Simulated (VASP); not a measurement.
# SmNbS3 (Pm-3m) in VASP: notebook, part 2 of 2

VASP 6.6.1. The steps go on from the part before.

## (3) Single point, PBE

This run uses another cell than the first one, of 21.71 Å³/atom.

INCAR reads:

```
PREC     = Accurate       # precision mode
ENCUT    = 500            # plane-wave cutoff, eV
EDIFF    = 1E-6           # SCF threshold, eV
ISMEAR   = 0              # smearing method
SIGMA    = 0.1            # smearing width, eV
LREAL    = F              # projectors in reciprocal space
LASPH    = T              # aspherical terms in the spheres
NELM     = 200            # most SCF steps
ALGO     = Normal         # electronic algorithm
ISIF     = 2              # what is computed and relaxed
LWAVE    = F              # write WAVECAR
LCHARG   = F              # write CHGCAR
GGA      = PE             # functional
NBANDS   = 29             # bands
GGA_COMPAT= F            
LMAXMIX  = 6              # l up to which the mixer works
```

KPOINTS reads:

```
Automatic mesh
0
Gamma
  8 8 8
```

POSCAR reads:

```
SmNbS3
1.0
    4.7701477867      0.0000000000      0.0000000000
    0.0000000000      4.7701477867      0.0000000000
    0.0000000000      0.0000000000      4.7701477867
Sm Nb S
1 1 3
Direct
    0.0000000000      0.0000000000      0.0000000000
    0.5000000000      0.5000000000      0.5000000000
    0.0000000000      0.5000000000      0.5000000000
    0.5000000000      0.0000000000      0.5000000000
    0.5000000000      0.5000000000      0.0000000000
```

Potentials or basis: VASP PAW PBE potentials, release 64 (Sm_3, Nb_sv, S), 4f in core.

Command:

```
$ cat potpaw_PBE.64/Sm_3/POTCAR potpaw_PBE.64/Nb_sv/POTCAR potpaw_PBE.64/S/POTCAR > POTCAR
$ mpirun -np 1 vasp_std > vasp.out
```

OUTCAR:

```text
PREC = Accurate
   ENCUT = 500
   EDIFF = 1E-6
   ISMEAR = 0
   LREAL = F
   LASPH = T
   NELM = 200
   ISIF = 2
   GGA = PE

 ion  position               nearest neighbor table
   1  0.000  0.000  0.000-
   2  0.500  0.500  0.500-   3 2.39   4 2.39   5 2.39   5 2.39   4 2.39   3 2.39
   3  0.000  0.500  0.500-   2 2.39   2 2.39
   4  0.500  0.000  0.500-   2 2.39   2 2.39
   5  0.500  0.500  0.000-   2 2.39   2 2.39

  LATTYP: Found a simple cubic cell.
 ALAT       =     4.7701477867

  Lattice vectors:

 A1 = (   4.7701477867,   0.0000000000,   0.0000000000)
 A2 = (   0.0000000000,   4.7701477867,   0.0000000000)
 A3 = (   0.0000000000,   0.0000000000,   4.7701477867)

Analysis of symmetry for initial positions (statically):
=====================================================================
 Subroutine PRICEL returns:
 Original cell was already a primitive cell.

 Routine SETGRP: Setting up the symmetry group for a
 simple cubic supercell.

 Subroutine GETGRP returns: Found 48 space group operations
 (whereof 48 operations were pure point group operations)
 out of a pool of 48 trial point group operations.

The static configuration has the point symmetry O_h .

Analysis of symmetry for dynamics (positions and initial velocities):
=====================================================================
 Subroutine PRICEL returns:
 Original cell was already a primitive cell.

 Routine SETGRP: Setting up the symmetry group for a
 simple cubic supercell.

 Subroutine GETGRP returns: Found 48 space group operations
 (whereof 48 operations were pure point group operations)
 out of a pool of 48 trial point group operations.

The dynamic configuration has the point symmetry O_h .
[... 121 lines left out ...]
   EFERMI_NEDOS =   21; number of points for ismear=-14 and -15
   IALGO  =     38    algorithm
   IMIX   =      4    mixing-type and parameters
     AMIX     =   0.40;   BMIX     =  1.00
     AMIX_MAG =   1.60;   BMIX_MAG =  1.00
  volume/ion in A,a.u.               =      21.71       146.49
  Fermi-wavevector in a.u.,A,eV,Ry     =   1.192961  2.254369 19.363199  1.423155
  Thomas-Fermi vector in A             =   2.328986
   LORBIT       =      0    0 simple, 1 ext, 2 COOP (PROOUT), +10 PAW based schemes
   GGA     = PE    functional components
   LHFCALC =     F    Hartree Fock is set to
   AEXX    =    0.0000 exact exchange contribution
   IVDW    =     0    specifies the selected vdW correction
   LEPSILON=     F    determine dielectric tensor
   LRPA    =     F    only Hartree local field effects (RPA)
 non-spin polarized calculation
 Gauss-broadening in eV      SIGMA  =   0.10
  energy-cutoff  :      500.00
  volume of cell :      108.54
 maximum number of plane-waves:      2800
 NGX is ok and might be reduce to    36
   NGX = 17   NGY = 17   NGZ = 17

 number of electron      42.0000013 magnetization

 Free energy of the ion-electron system (eV)
  ---------------------------------------------------
  ext. energy  EPLUGINS =         0.00000000
  ---------------------------------------------------
  free energy    TOTEN  =       -32.49030631 eV

  energy without entropy =      -32.47237299  energy(sigma->0) =      -32.48133965

 E-fermi :   6.8322     XC(G=0): -10.2421

 val. band max:        6.7966013704   @ k =   0.5000   0.2500   0.0000
 cond. band min:       6.8324532885   @ k =   0.1250   0.1250   0.0000
 fundamental gap:      0.0358519182
 Fermi energy:         6.8322307272

 k-point     1 :       0.0000    0.0000    0.0000
  band No.  band energies     occupation
      1     -49.0819      2.00000
      2     -36.7208      2.00000
      3     -25.2441      2.00000
      4     -25.2441      2.00000
      5     -25.2441      2.00000
      6     -15.9429      2.00000
[... 757 lines left out ...]
     28       9.2039      0.00000
     29       9.5318      0.00000

 [... further k-points ...]

------------------------ aborting loop because EDIFF is reached ----------------------------------------

  FORCE on cell =-STRESS in cart. coord.  units (eV):
  Direction    XX          YY          ZZ          XY          YZ          ZX
  --------------------------------------------------------------------------------------
  -------------------------------------------------------------------------------------
  Total       -0.1768967     -0.1768967     -0.1768967      0.0000000      0.0000000      0.0000000
  in kB       -2.6111686     -2.6111686     -2.6111686      0.0000000      0.0000000      0.0000000
  external PRESSURE =      -2.6111686 kB  Pullay stress =       0.0000000 kB

 VOLUME and BASIS-vectors are now :
 -----------------------------------------------------------------------------
  energy-cutoff  :      500.00
  volume of cell :      108.54
      direct lattice vectors                 reciprocal lattice vectors
     4.770147787  0.000000000  0.000000000     0.209637111  0.000000000  0.000000000
     0.000000000  4.770147787  0.000000000     0.000000000  0.209637111  0.000000000
     0.000000000  0.000000000  4.770147787     0.000000000  0.000000000  0.209637111

 POSITION                                       TOTAL-FORCE (eV/Angst)
 -----------------------------------------------------------------------------------
      0.00000      0.00000      0.00000         0.000000      0.000000      0.000000
      2.38507      2.38507      2.38507         0.000000      0.000000      0.000000
      0.00000      2.38507      2.38507         0.000000      0.000000      0.000000
      2.38507      0.00000      2.38507         0.000000      0.000000      0.000000
      2.38507      2.38507      0.00000         0.000000      0.000000      0.000000
 -----------------------------------------------------------------------------------
    total drift:                                0.000000      0.000000      0.000000

  FREE ENERGIE OF THE ION-ELECTRON SYSTEM (eV)
  ---------------------------------------------------
  free  energy   TOTEN  =       -32.4903063148 eV

  energy  without entropy=      -32.4723729876  energy(sigma->0) =      -32.48133965
```

stdout:

```text
POSCAR found type information on POSCAR SmNbS
 POSCAR found :  3 types and       5 ions
 scaLAPACK will be used
 LDA part: xc-table for (Slater+PW92), standard interpolation
 POSCAR, INCAR and KPOINTS ok, starting setup
 FFT: planning ... GRIDC
 FFT: planning ... GRID_SOFT
 FFT: planning ... GRID
 WAVECAR not read
 entering main loop
```

Run time: 66 s. Hardware: 1 thread of Intel Xeon Platinum 8488C (Sapphire Rapids), shared host; peak memory 0.26 GiB.

Results:

- Free energy: -32.4903 eV
- Pressure: -0.3 GPa
- Band gap on the k mesh: zero (bands 21 and 22 overlap by 2.56 eV)

Caveat: spin-orbit coupling is left out, which moves the levels of the heavy elements; the 4f electrons are frozen in the core, so they carry no moment and show no levels; the run has no spin polarisation. Spin polarisation is off, so any magnetic state and its effect on volume and gap are missing.

## (4) Single point, PBE, collinear spin

INCAR reads:

```
SYSTEM = SmNbS3
  PREC = Accurate
  ENCUT = 500
  EDIFF = 1E-6
  ISMEAR = 0
  SIGMA = 0.1
  LREAL = .FALSE.
  LASPH = .TRUE.
  NELM = 200
  ALGO = Normal
  ISIF = 2
  LWAVE = .FALSE.
  LCHARG = .TRUE.
  ISPIN = 2
  MAGMOM = 0.05 0.31 0.03 0.03 0.03
  LORBIT = 11
  LMAXMIX = 6
  GGA = PE
  LELF = .TRUE.
  LVHAR = .TRUE.
  NBANDS = 33
  GGA_COMPAT = .FALSE.
```

KPOINTS reads:

```
regular mesh
0
G
  4 4 4
  0 0 0
```

POSCAR: that of step 3 with these lines changed.

```diff
@@ -2,5 +2,5 @@
 1.0
-    4.7701477867      0.0000000000      0.0000000000
-    0.0000000000      4.7701477867      0.0000000000
-    0.0000000000      0.0000000000      4.7701477867
+    4.6881812300      0.0000000000      0.0000000000
+    0.0000000000      4.6881812300      0.0000000000
+    0.0000000000      0.0000000000      4.6881812300
 Sm Nb S
```

Command:

```
$ cat potpaw_PBE.64/Sm_3/POTCAR potpaw_PBE.64/Nb_sv/POTCAR potpaw_PBE.64/S/POTCAR > POTCAR
$ mpirun -np 1 vasp_std > vasp.out
```

Run time: 53 s. Hardware: 1 thread of Intel Xeon Platinum 8488C (Sapphire Rapids), shared host; peak memory 0.26 GiB.

The run converged. Its results:

```yaml
Free_energy: -32.2121 eV
Pressure: 6.0 GPa
Net_moment: 0.71 μB per cell
Site_moments: Sm +0.05; Nb +0.37; S +0.02 μB
Valence_electrons_inside_the_program's_atomic_spheres: Sm 8.65; Nb 10.76; S 3.79
```

Levels at points of the mesh, in eV from the Fermi level:
Spin up:
```
           k point  band 19  band 20  band 21  band 22  band 23  band 24
(0.00, 0.00, 0.00)    -2.02    -2.02    -1.71    -1.71    -1.71    -0.51
(0.50, 0.00, 0.00)    -2.22    -2.22    -1.71     0.68     1.12     1.22
(0.50, 0.50, 0.00)    -3.54    -1.63     0.51     0.96     0.96     1.23
(0.50, 0.50, 0.50)    -1.32    -1.32     0.64     0.99     0.99     0.99
```
Spin down:
```tsv
k point	band 17	band 18	band 19	band 20	band 21	band 22	band 23	band 24
(0.00, 0.00, 0.00)	-2.90	-1.72	-1.72	-1.72	-1.67	-1.67	-1.67	-0.41
(0.50, 0.00, 0.00)	-4.60	-4.15	-2.17	-2.17	-1.36	0.72	1.27	1.30
(0.50, 0.50, 0.00)	-3.75	-3.75	-3.47	-1.58	0.71	1.27	1.27	1.30
(0.50, 0.50, 0.50)	-5.88	-1.28	-1.28	-1.28	0.71	1.03	1.03	1.03
```

Caveat: the magnetic or orbital state may not be the lowest; the cell stands under pressure; spin-orbit coupling is left out, which moves the levels of the heavy elements; the 4f electrons are frozen in the core, so they carry no moment and show no levels. With open d or f shells a metallic result of PBE can be an artefact of self-interaction; +U or a hybrid may open a gap.

## (5) Single point, PBE, collinear spin

This run uses another cell than the first one, of 21.86 Å³/atom.

INCAR reads:

```
SYSTEM = SmNbS3
ALGO = Normal
EDIFF = 1E-6
ENCUT = 500
GGA = PE
GGA_COMPAT = .False.
ISIF = 2
ISMEAR = 0
ISPIN = 2
LASPH = .True.
LCHARG = .False.
LMAXMIX = 6
LORBIT = 11
LREAL = .False.
LWAVE = .False.
MAGMOM = 0.06 0.4 0.03 0.03 0.03
NBANDS = 33
NELM = 200
PREC = Accurate
SIGMA = 0.1
```

KPOINTS reads:

```
k-points
0
Gamma
  4 4 4
  0 0 0
```

POSCAR: that of step 4 with these lines changed.

```diff
@@ -2,5 +2,5 @@
 1.0
-    4.6881812300      0.0000000000      0.0000000000
-    0.0000000000      4.6881812300      0.0000000000
-    0.0000000000      0.0000000000      4.6881812300
+    4.7814280726      0.0000000000      0.0000000000
+    0.0000000000      4.7814280726      0.0000000000
+    0.0000000000      0.0000000000      4.7814280726
 Sm Nb S
```

Potentials or basis: VASP PAW PBE potentials, release 64 (Sm_3, Nb_sv, S), 4f in core.

Command:

```
$ cat potpaw_PBE.64/Sm_3/POTCAR potpaw_PBE.64/Nb_sv/POTCAR potpaw_PBE.64/S/POTCAR > POTCAR
$ mpirun -np 1 vasp_std > vasp.out
```

OUTCAR:

```text
SYSTEM = SmNbS3
   EDIFF = 1E-6
   ENCUT = 500
   GGA = PE
   ISIF = 2
   ISMEAR = 0
   ISPIN = 2
   LASPH = .True.
   LORBIT = 11
   LREAL = .False.
   NELM = 200
   PREC = Accurate

 ion  position               nearest neighbor table
   1  0.000  0.000  0.000-
   2  0.500  0.500  0.500-   3 2.39   4 2.39   5 2.39   5 2.39   4 2.39   3 2.39
   3  0.000  0.500  0.500-   2 2.39   2 2.39
   4  0.500  0.000  0.500-   2 2.39   2 2.39
   5  0.500  0.500  0.000-   2 2.39   2 2.39

  LATTYP: Found a simple cubic cell.
 ALAT       =     4.7814280726

  Lattice vectors:

 A1 = (   4.7814280726,   0.0000000000,   0.0000000000)
 A2 = (   0.0000000000,   4.7814280726,   0.0000000000)
 A3 = (   0.0000000000,   0.0000000000,   4.7814280726)

Analysis of symmetry for initial positions (statically):
=====================================================================
 Subroutine PRICEL returns:
 Original cell was already a primitive cell.

 Routine SETGRP: Setting up the symmetry group for a
 simple cubic supercell.

 Subroutine GETGRP returns: Found 48 space group operations
 (whereof 48 operations were pure point group operations)
 out of a pool of 48 trial point group operations.

The static configuration has the point symmetry O_h .

Analysis of symmetry for dynamics (positions and initial velocities):
=====================================================================
 Subroutine PRICEL returns:
 Original cell was already a primitive cell.

 Routine SETGRP: Setting up the symmetry group for a
 simple cubic supercell.

 Subroutine GETGRP returns: Found 48 space group operations
 (whereof 48 operations were pure point group operations)
 out of a pool of 48 trial point group operations.

The dynamic configuration has the point symmetry O_h .

Analysis of structural, dynamic, and magnetic symmetry:
[... 150 lines left out ...]

 E-fermi :   6.7040     XC(G=0): -10.2083

 val. band max:        6.6971573224   @ k =   0.2500   0.2500   0.0000
 cond. band min:       6.8251261212   @ k =   0.2500   0.2500   0.2500
 fundamental gap:      0.1279687988
 Fermi energy:         6.7039519581

 spin component 1

 k-point     1 :       0.0000    0.0000    0.0000
  band No.  band energies     occupation
      1     -49.3360      1.00000
      2     -36.7727      1.00000
      3     -25.5156      1.00000
      4     -25.5156      1.00000
      5     -25.5156      1.00000
      6     -16.0018      1.00000
[... 349 lines left out ...]
     32      13.3737      0.00000
     33      14.1314      0.00000
 Fermi energy:         6.7039519581

 spin component 2

 k-point     1 :       0.0000    0.0000    0.0000
  band No.  band energies     occupation
      1     -49.0223      1.00000
      2     -36.7485      1.00000
      3     -25.1574      1.00000
      4     -25.1574      1.00000
      5     -25.1574      1.00000
      6     -15.9667      1.00000
[... 349 lines left out ...]
     32      13.5399      0.00000
     33      14.2137      0.00000

------------------------ aborting loop because EDIFF is reached ----------------------------------------

  FORCE on cell =-STRESS in cart. coord.  units (eV):
  Direction    XX          YY          ZZ          XY          YZ          ZX
  --------------------------------------------------------------------------------------
  -------------------------------------------------------------------------------------
  Total       -0.2220666     -0.2220666     -0.2220666      0.0000000      0.0000000     -0.0000000
  in kB       -3.2547749     -3.2547749     -3.2547749      0.0000000      0.0000000     -0.0000000
  external PRESSURE =      -3.2547749 kB  Pullay stress =       0.0000000 kB

 VOLUME and BASIS-vectors are now :
 -----------------------------------------------------------------------------
  energy-cutoff  :      500.00
  volume of cell :      109.31
      direct lattice vectors                 reciprocal lattice vectors
     4.781428073  0.000000000  0.000000000     0.209142538  0.000000000  0.000000000
     0.000000000  4.781428073  0.000000000     0.000000000  0.209142538  0.000000000
     0.000000000  0.000000000  4.781428073     0.000000000  0.000000000  0.209142538

 POSITION                                       TOTAL-FORCE (eV/Angst)
 -----------------------------------------------------------------------------------
      0.00000      0.00000      0.00000         0.000000      0.000000      0.000000
      2.39071      2.39071      2.39071         0.000000      0.000000      0.000000
      0.00000      2.39071      2.39071         0.000000      0.000000      0.000000
      2.39071      0.00000      2.39071         0.000000      0.000000      0.000000
      2.39071      2.39071      0.00000         0.000000      0.000000      0.000000
 -----------------------------------------------------------------------------------
    total drift:                                0.000000      0.000000      0.000000

  FREE ENERGIE OF THE ION-ELECTRON SYSTEM (eV)
  ---------------------------------------------------
  free  energy   TOTEN  =       -32.3187726108 eV

  energy  without entropy=      -32.3040293017  energy(sigma->0) =      -32.31140096

 total charge

# of ion       s       p       d       tot
------------------------------------------
    1        2.061   5.886   0.662   8.609
    2        2.164   6.053   2.443  10.660
    3        1.335   2.431   0.000   3.766
    4        1.335   2.431   0.000   3.766
    5        1.335   2.431   0.000   3.766
--------------------------------------------------
tot          8.229  19.233   3.106  30.568

 magnetization (x)

# of ion       s       p       d       tot
------------------------------------------
    1        0.002   0.000   0.050   0.053
    2        0.003   0.004   0.451   0.458
    3        0.001   0.014   0.000   0.015
    4        0.001   0.014   0.000   0.015
    5        0.001   0.014   0.000   0.015
--------------------------------------------------
tot          0.008   0.047   0.501   0.556
```

stdout:

```text
POSCAR found type information on POSCAR SmNbS
 POSCAR found :  3 types and       5 ions
 scaLAPACK will be used
 LDA part: xc-table for (Slater+PW92), standard interpolation
 POSCAR, INCAR and KPOINTS ok, starting setup
 FFT: planning ... GRIDC
 FFT: planning ... GRID_SOFT
 FFT: planning ... GRID
 WAVECAR not read
 entering main loop
```

Wall time 52 s (1 thread of Intel Xeon Platinum 8488C (Sapphire Rapids), shared host); peak memory 0.26 GiB.

Results:

```yaml
Free_energy: -32.3188 eV
Pressure: -0.3 GPa
Net_moment: 0.84 μB per cell
Site_moments: Sm +0.05; Nb +0.46; S +0.01 μB
Valence_electrons_inside_the_program's_atomic_spheres: Sm 8.61; Nb 10.66; S 3.77
```

Levels at points of the mesh, in eV from the Fermi level:
Spin up:
```csv
k point,band 17,band 18,band 19,band 20,band 21,band 22,band 23,band 24,band 25,band 26
"(0.00, 0.00, 0.00)",-2.83,-1.86,-1.86,-1.86,-1.77,-1.77,-1.77,-0.44,-0.44,0.52
"(0.50, 0.00, 0.00)",-4.50,-3.98,-2.24,-2.24,-1.58,0.64,0.97,1.08,1.12,1.12
"(0.50, 0.50, 0.00)",-3.67,-3.67,-3.53,-1.62,0.44,0.82,0.82,1.10,1.80,2.10
"(0.50, 0.50, 0.50)",-5.72,-1.34,-1.34,-1.34,0.60,0.87,0.87,0.87,1.49,1.49
```
Spin down:
```csv
k point,band 17,band 18,band 19,band 20,band 21,band 22,band 23,band 24
"(0.00, 0.00, 0.00)",-2.78,-1.72,-1.72,-1.72,-1.49,-1.49,-1.49,-0.33
"(0.50, 0.00, 0.00)",-4.38,-3.91,-2.19,-2.19,-1.14,0.69,1.16,1.17
"(0.50, 0.50, 0.00)",-3.61,-3.61,-3.46,-1.57,0.68,1.18,1.21,1.21
"(0.50, 0.50, 0.50)",-5.60,-1.29,-1.29,-1.29,0.68,0.92,0.92,0.92
```

Caveat: the magnetic or orbital state may not be the lowest; spin-orbit coupling is left out, which moves the levels of the heavy elements; the 4f electrons are frozen in the core, so they carry no moment and show no levels. With open d or f shells a metallic result of PBE can be an artefact of self-interaction; +U or a hybrid may open a gap.

## (6) Summary

```tsv
spin	cell	k mesh	gap on the mesh (eV)	pressure (GPa)	moment (μB)
off	a = 4.688 Å, 5 atoms	4 × 4 × 4	none	5.8	-
off	a = 4.770 Å, 5 atoms	8 × 8 × 8	none	-0.3	-
collinear	a = 4.688 Å, 5 atoms	4 × 4 × 4	none	6.0	0.71
collinear	a = 4.781 Å, 5 atoms	4 × 4 × 4	none	-0.3	0.84
```

Alike in all rows: task single point; level PBE; potentials or basis VASP PAW PBE potentials, release 64 (Sm_3, Nb_sv, S), 4f in core; cutoff (eV) 500; smearing gaussian 0.1 eV.

Caveats: spin-orbit coupling is left out, which moves the levels of the heavy elements; the 4f electrons are frozen in the core, so they carry no moment and show no levels; the cell stands under pressure (at least some runs); the magnetic or orbital state may not be the lowest (at least some runs).

Total energies depend on the potentials used, so only differences within one code and one set of settings carry meaning.
